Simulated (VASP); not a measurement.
# Si3Ge (R3m) in VASP: single point with PBE

Aim: the single point of Si3Ge with PBE.

Program: VASP 6.6.1. These are calculated values, not measurements. Logs are shortened: lines on timing, memory, paths and dates and some standing lists are left out, and cuts for length are marked.

**1. The cell of the first run**

It takes space group R3m (No. 160, trigonal). Conventional cell: a = 3.856 Å, b = 3.856 Å, c = 18.878 Å, α = 90.00°, β = 90.00°, γ = 120.00°. Si (site symmetry 3m) has 3 Si at 2.35 Å and 1 Ge at 2.39 Å within 3.1 Å. Si (site symmetry 3m) has 1 Si at 2.34 Å and 3 Ge at 2.37 Å within 3.1 Å. Si (site symmetry 3m) has 4 Si at 2.34 to 2.35 Å within 3.1 Å. Ge (site symmetry 3m) has 4 Si at 2.37 to 2.39 Å within 3.1 Å.

**2. Single point, PBE (strain -0.8%)**

INCAR

```
ALGO = Normal
EDIFF = 1E-6
ENCUT = 520
GGA = PE
ISIF = 2
ISMEAR = -1
LASPH = T
LCHARG = T
LELF = T
LREAL = F
LVHAR = T
LWAVE = F
NBANDS = 21
NELM = 80
PREC = Accurate
SIGMA = 0.02
```

KPOINTS

```
k-points
0
Gamma
  8 8 8
```

POSCAR

```
Si3Ge
1.0
    1.9278885880      1.1130669952      6.2927762675
   -1.9278885880      1.1130669952      6.2927762675
    0.0000000000     -2.2261339905      6.2927762675
Si Ge
3 1
Direct
    1.0013340882      0.0013340882      0.0013340882
    0.4987072457      0.4987072457      0.4987072457
    0.3749746944      0.3749746944      0.3749746944
    0.8749839718      0.8749839718      0.8749839718
```

Potentials or basis: VASP PAW PBE potentials, release 64 (Si, Ge_d).

Started as:

```sh
$ cat potpaw_PBE.64/Si/POTCAR potpaw_PBE.64/Ge_d/POTCAR > POTCAR
$ mpirun -np 1 vasp_std > vasp.out
```

OUTCAR:

```text
EDIFF = 1E-6
   ENCUT = 520
   GGA = PE
   ISIF = 2
   ISMEAR = -1
   LASPH = T
   LREAL = F
   NELM = 80
   PREC = Accurate

 ion  position               nearest neighbor table
   1  0.001  0.001  0.001-   3 2.35   3 2.35   3 2.35   4 2.39
   2  0.499  0.499  0.499-   3 2.34   4 2.37   4 2.37   4 2.37
   3  0.375  0.375  0.375-   2 2.34   1 2.35   1 2.35   1 2.35
   4  0.875  0.875  0.875-   2 2.37   2 2.37   2 2.37   1 2.39

  LATTYP: Found a trigonal (rhomboedric) cell.
 ALAT       =     6.6749311379
 COS(alpha) =     0.8331599615

  Lattice vectors:

 A1 = (   1.9278885880,   1.1130669952,   6.2927762675)
 A2 = (  -1.9278885880,   1.1130669952,   6.2927762675)
 A3 = (   0.0000000000,  -2.2261339905,   6.2927762675)

Analysis of symmetry for initial positions (statically):
=====================================================================
 Subroutine PRICEL returns:
 Original cell was already a primitive cell.

 Routine SETGRP: Setting up the symmetry group for a
 trigonal (rhombohedral) supercell.

 Subroutine GETGRP returns: Found  6 space group operations
 (whereof  6 operations were pure point group operations)
 out of a pool of 12 trial point group operations.

The static configuration has the point symmetry C_3v.

Analysis of symmetry for dynamics (positions and initial velocities):
=====================================================================
 Subroutine PRICEL returns:
 Original cell was already a primitive cell.

 Routine SETGRP: Setting up the symmetry group for a
 trigonal (rhombohedral) supercell.

 Subroutine GETGRP returns: Found  6 space group operations
 (whereof  6 operations were pure point group operations)
 out of a pool of 12 trial point group operations.

The dynamic configuration has the point symmetry C_3v.

 Subroutine INISYM returns: Found  6 space group operations
 (whereof  6 operations are pure point group operations),
 and found     1 'primitive' translations

----------------------------------------------------------------------------------------

                                     Primitive cell

  volume of cell :      81.0208

  direct lattice vectors                    reciprocal lattice vectors
     1.927888588  1.113066995  6.292776267     0.259351087  0.149736420  0.052970791
[... 81 lines left out ...]
   PREC   = accura    normal or accurate (medium, high low for compatibility)
   ISTART =      0    job   : 0-new  1-cont  2-samecut
   ICHARG =      2    charge: 1-file 2-atom 10-const
   ISPIN  =      1    spin polarized calculation?
   LNONCOLLINEAR =      F non collinear calculations
   LSORBIT =      F    spin-orbit coupling
   LASPH  =      T    aspherical Exc in radial PAW
   ENCUT  =  520.0 eV  38.22 Ry    6.18 a.u.  12.41 12.41 12.41*2*pi/ulx,y,z
   NELM   =     80;   NELMIN=  2; NELMDL= -5     # of ELM steps
   EDIFF  = 0.1E-05   stopping-criterion for ELM
   LREAL  =      F    real-space projection
   EDIFFG = 0.1E-04   stopping-criterion for IOM
   NSW    =      0    number of steps for IOM
   IBRION =     -1    ionic relax: 0-MD 1-quasi-New 2-CG
   NFREE  =      0    steps in history (QN), initial steepest desc. (CG)
   ISIF   =      2    stress and relaxation
   ISYM   =      2    0-nonsym 1-usesym 2-fastsym
   POTIM  = 0.5000    time-step for ionic-motion
   TEBEG  =    0.0;   TEEND  =   0.0 temperature during run
   PSTRESS=    0.0 pullay stress
   NELECT =      26.0000    total number of electrons
   NUPDOWN=      -1.0000    fix difference up-down
   EMIN   =  10.00;   EMAX   =-10.00  energy-range for DOS
   EFERMI =   0.00;   METHOD = LEGACY
   ISMEAR =    -1;   SIGMA  =   0.02  broadening in eV -4-tet -1-fermi 0-gaus
   EFERMI_NEDOS =   21; number of points for ismear=-14 and -15
   IALGO  =     38    algorithm
   IMIX   =      4    mixing-type and parameters
     AMIX     =   0.40;   BMIX     =  1.00
     AMIX_MAG =   1.60;   BMIX_MAG =  1.00
  volume/ion in A,a.u.               =      20.26       136.69
  Fermi-wavevector in a.u.,A,eV,Ry     =   1.120814  2.118032 17.091976  1.256225
  Thomas-Fermi vector in A             =   2.257464
   LORBIT       =      0    0 simple, 1 ext, 2 COOP (PROOUT), +10 PAW based schemes
   GGA     = PE    functional components
   LHFCALC =     F    Hartree Fock is set to
   AEXX    =    0.0000 exact exchange contribution
   IVDW    =     0    specifies the selected vdW correction
   LEPSILON=     F    determine dielectric tensor
   LRPA    =     F    only Hartree local field effects (RPA)
 non-spin polarized calculation
  energy-cutoff  :      520.00
  volume of cell :       81.02
 maximum number of plane-waves:      2195
 NGX is ok and might be reduce to    50
   NGX = 25   NGY = 25   NGZ = 25

 number of electron      26.0000007 magnetization

 Free energy of the ion-electron system (eV)
  ---------------------------------------------------
  ext. energy  EPLUGINS =         0.00000000
  ---------------------------------------------------
  free energy    TOTEN  =       -20.68530946 eV

  energy without entropy =      -20.68530944  energy(sigma->0) =      -20.68530945

 E-fermi :   6.0837     XC(G=0):  -9.6392

 val. band max:        5.8274064992   @ k =   0.0000   0.0000   0.0000
 cond. band min:       6.3639956536   @ k =  -0.3750  -0.3750   0.2500
 fundamental gap:      0.5365891544
 Fermi energy:         6.0836546141

 k-point     1 :       0.0000    0.0000    0.0000
  band No.  band energies     occupation
      1     -18.4110      2.00000
      2     -18.4066      2.00000
      3     -18.4066      2.00000
      4     -18.3778      2.00000
      5     -18.3778      2.00000
      6      -6.5371      2.00000
[... 565 lines left out ...]
     20      11.3170      0.00000
     21      12.5503      0.00000

 [... further k-points ...]
[... 5 lines left out ...]
  --------------------------------------------------------------------------------------
  -------------------------------------------------------------------------------------
  Total        1.9551025      1.9551025      1.9496325      0.0000000     -0.0000000      0.0000000
  in kB       38.6619134     38.6619134     38.5537448      0.0000000     -0.0000000      0.0000000
  external PRESSURE =      38.6258572 kB  Pullay stress =       0.0000000 kB

 VOLUME and BASIS-vectors are now :
 -----------------------------------------------------------------------------
  energy-cutoff  :      520.00
  volume of cell :       81.02
      direct lattice vectors                 reciprocal lattice vectors
     1.927888588  1.113066995  6.292776267     0.259351087  0.149736420  0.052970791
    -1.927888588  1.113066995  6.292776267    -0.259351087  0.149736420  0.052970791
     0.000000000 -2.226133991  6.292776267     0.000000000 -0.299472839  0.052970790

 POSITION                                       TOTAL-FORCE (eV/Angst)
 -----------------------------------------------------------------------------------
      0.00000     -0.00000      0.02519         0.000000     -0.000000      0.072474
      0.00000     -0.00000      9.41476         0.000000      0.000000     -0.075463
      0.00000     -0.00000      7.07890         0.000000      0.000000     -0.002570
      0.00000     -0.00000     16.51824         0.000000     -0.000000      0.005559
 -----------------------------------------------------------------------------------
    total drift:                                0.000000      0.000000      0.000110

  FREE ENERGIE OF THE ION-ELECTRON SYSTEM (eV)
  ---------------------------------------------------
  free  energy   TOTEN  =       -20.6853094559 eV

  energy  without entropy=      -20.6853094421  energy(sigma->0) =      -20.68530945
```

OSZICAR:

```text
N       E                     dE             d eps       ncg     rms          rms(c)
DAV:   1     0.159525268042E+03    0.15953E+03   -0.11886E+04  3341   0.202E+03
DAV:   2     0.162788638624E+01   -0.15790E+03   -0.15010E+03  3003   0.551E+02
DAV:   3    -0.201795611760E+02   -0.21807E+02   -0.21606E+02  3293   0.107E+02
DAV:   4    -0.209937615912E+02   -0.81420E+00   -0.81361E+00  3349   0.219E+01
DAV:   5    -0.210133466959E+02   -0.19585E-01   -0.19584E-01  3562   0.377E+00    0.647E+00
DAV:   6    -0.207855944596E+02    0.22775E+00   -0.12012E-01  3160   0.195E+00    0.392E+00
DAV:   7    -0.206822831941E+02    0.10331E+00   -0.22530E-01  3082   0.245E+00    0.260E-01
DAV:   8    -0.206842310258E+02   -0.19478E-02   -0.15010E-02  3305   0.971E-01    0.167E-01
DAV:   9    -0.206851707276E+02   -0.93970E-03   -0.18296E-03  3138   0.200E-01    0.747E-02
DAV:  10    -0.206852329305E+02   -0.62203E-04   -0.82702E-05  3488   0.621E-02    0.454E-02
DAV:  11    -0.206853076584E+02   -0.74728E-04   -0.96516E-05  3083   0.556E-02    0.521E-03
DAV:  12    -0.206853087246E+02   -0.10662E-05   -0.51914E-06  3536   0.214E-02    0.357E-03
DAV:  13    -0.206853094559E+02   -0.73136E-06   -0.10893E-06  2584   0.774E-03
   1 F= -.20685309E+02 E0= -.20685309E+02  d E =-.138750E-07
```

Run time: 4.3 min. Hardware: 1 thread of AMD EPYC 7R13 (Zen 3), shared host; peak memory 0.36 GiB.

What came out:

| Item | Value |
| --- | --- |
| Free energy | -20.6853 eV |
| Pressure | 3.9 GPa |
| Largest force | 0.075 eV/Å |
| Band gap on the k mesh | 0.54 eV, indirect (least direct gap 1.21 eV) |

Forces on the atoms (eV/Å):
```
Si   0.000  0.000  0.072
Si   0.000  0.000 -0.075
Si   0.000  0.000 -0.003
Ge   0.000  0.000  0.006
```

Caveat: the cell differs from its parent crystal (strain -0.8%). A k mesh can miss the band edges.
